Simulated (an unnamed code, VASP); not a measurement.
## One calculation of KAl2, two programs

```
CELL_PARAMETERS angstrom
2.26284 -6.57365 0.00000
2.26284 6.57365 0.00000
0.00000 0.00000 5.61899
ATOMIC_POSITIONS crystal
K 0.21716 0.78284 0.75000
K 0.78284 0.21716 0.25000
Al 0.05261 0.94739 0.25000
Al 0.94739 0.05261 0.75000
Al 0.50000 0.50000 0.00000
Al 0.50000 0.50000 0.50000
```

Change from the starting cell: the structure that the rattled rutile type (P4_2/mnm, No. 136) fell into.

Alike in both runs: functional PBE; k mesh 8 × 8 × 8; occupations gaussian, width 0.1 eV; no spin polarisation.

The unnamed code relaxed the structure, and its values are those at the end. VASP's run is a single point on that final structure, the one shown.

|  | VASP | unnamed code |
| --- | --- | --- |
| version | VASP 6.6.1 | unnamed code |
| potentials or method | VASP PAW PBE potentials, release 64 (K_sv, Al) | scalar-relativistic, plane waves, PAW |
| plane-wave cutoff (eV) | 520 | 420 |
| valence electrons in the cell | 30 | 30 |

```tsv
	VASP	unnamed code	unnamed code less VASP
gap on the k mesh at the Fermi level (eV)	none	none	-
pressure (GPa)	0.0	0.0	0.00
```

A gap of «none» marks a metal or a gap that the smearing closes.

Time and hardware:

- unnamed code: 162 s of wall time on 1 thread of an Arm Neoverse V1, started by `dft run input.yaml --threads 1 --pin off --max-ram 2560MiB --backend cpu --events-out ev --progress --plain --runs-dir out`.

Each time is that of a single run on a host shared with other jobs, which can slow it. The unnamed code's time covers its whole relaxation, of 9 steps. The unnamed code was a development build.
